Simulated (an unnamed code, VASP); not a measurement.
**HBr in VASP and in the unnamed code**

```
H Br
1.0
     3.33719    0.00000    0.00000
     0.00000    7.59441    0.00000
     0.22819    0.00000    7.60617
H Br
4 4
Direct
  0.00000 0.00000 0.00000
  0.00000 0.50000 0.50000
  0.50000 0.00000 0.50000
  0.50000 0.50000 0.00000
  0.50000 0.00000 0.00000
  0.50000 0.50000 0.50000
  0.00000 0.00000 0.50000
  0.00000 0.50000 0.00000
```

Change from the starting cell: shear of c along a, cell held, atoms relaxed: +3.0 %.

Alike in both runs: task single point; functional r2SCAN; k mesh 8 × 4 × 4; occupations gaussian, width 0.02 eV; no spin polarisation.

|  | VASP | unnamed code |
| --- | --- | --- |
| version | VASP 6.6.1 | unnamed code |
| potentials or method | VASP PAW PBE potentials, release 64 (H, Br), cutoff 520 eV | scalar-relativistic, plane waves, PAW |
| valence electrons in the cell | 32 | 32 |

|  | VASP | unnamed code | unnamed code less VASP |
| --- | --- | --- | --- |
| gap on the k mesh at the Fermi level (eV) | 1.70 | 1.70 | 0.000 |
| least direct gap on the mesh (eV) | 1.84 | 1.84 | 0.000 |
| pressure (GPa) | 0.0 | 0.1 | +0.07 |
| traceless stress, the component that is largest in VASP (GPa) | -0.10 | -0.10 | 0.000 |

VASP's potentials were made for PBE, not for r2SCAN. The functional is the same, so the differences come from potentials, cutoffs and numerics.

Cost of the runs:

- unnamed code: 22 s of wall time on 1 thread (processor not recorded), started by `dft run input.yaml --threads 1 --pin off --max-ram 1331MiB --backend cpu --events-out ev --progress --plain --runs-dir out`.

Each time is that of a single run on a shared host, so it is rough. A time includes anything else that the run computed. The unnamed code was a development build. These times show the scale of the cost.
